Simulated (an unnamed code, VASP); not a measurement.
**One calculation of HfN, two programs**

File INCAR:

```
SYSTEM = HfN
ALGO = Normal ; EDIFF = 1E-6
ENCUT = 520 ; GGA = PE
ISIF = 2 ; ISMEAR = 0
LASPH = .True. ; LCHARG = .True.
LELF = .True. ; LREAL = .False.
LVHAR = .True. ; LWAVE = .False.
NBANDS = 14 ; NELM = 100
PREC = Accurate ; SIGMA = 0.1
```

The input KPOINTS:

```
k-points
0
Gamma
  20 20 20
  0 0 0
```

POSCAR

```
HfN
1.0
    0.0000000000      2.1883595026      2.4071954529
    2.1883595026      0.0000000000      2.4071954529
    2.1883595026      2.1883595026      0.0000000000
Hf N
1 1
Direct
    0.0000000000      0.0000000000      0.0000000000
    0.5000000000      0.5000000000      0.5000000000
```

Input for the unnamed code:

```yaml
crystal:
  lattice:
    - [0.0, 2.1883595026, 2.4071954529]
    - [2.1883595026, 0.0, 2.4071954529]
    - [2.1883595026, 2.1883595026, 0.0]
  atoms:
    - { symbol: Hf, position: [0.0, 0.0, 0.0] }
    - { symbol: "N", position: [0.5, 0.5, 0.5] }
basis:
  ecutwfc: 420
kpoints:
  mp_grid: { grid: [20, 20, 20] }
hamiltonian:
  xc: pbe
scf:
  occupations: { method: gaussian, width: 0.1 }
output:
  forces: true
  stress: true
  eigenvalues: true
```

Alike in both runs: task single point; functional PBE; k mesh 20 × 20 × 20; occupations gaussian, width 0.1 eV; no spin polarisation.

|  | VASP | unnamed code |
| --- | --- | --- |
| version | VASP 6.6.1 | unnamed code |
| potentials or method | VASP PAW PBE potentials, release 64 (Hf_pv, N) | scalar-relativistic, plane waves, PAW |
| plane-wave cutoff (eV) | 520 | 420 |
| valence electrons in the cell | 15 | 31 |

|  | VASP | unnamed code | unnamed code less VASP |
| --- | --- | --- | --- |
| gap on the k mesh at the Fermi level (eV) | none | none | - |
| pressure (GPa) | 8.7 | 11.0 | +2.32 |
| traceless stress, the component that is largest in VASP (GPa) | -28.12 | -28.38 | -0.265 |

A gap of «none» marks a metal or a gap that the smearing closes. The functional is the same, so the differences come from potentials, cutoffs and numerics. VASP's potentials hold 15 valence electrons a cell and the unnamed code's 31, so a difference there can come from the potentials and not from the codes.

Spin-orbit coupling is off throughout.

How long it took:

|  | unnamed code | VASP |
| --- | --- | --- |
| wall time | 23 s | not given |
| run on | 1 thread | 1 core |
| processor | AMD EPYC (Zen 3) | Intel Xeon Platinum 8259CL (Skylake/Cascade Lake) |
| launch command | `dft run input.yaml --threads 1 --pin off --max-ram 2560MiB --backend cpu --events-out ev --progress --plain --runs-dir out` | `mpirun -np 1 vasp_std > vasp.out` |

Each time is that of a single run on a shared host, so it is rough. A time includes anything else that the run computed. The unnamed code was a development build.
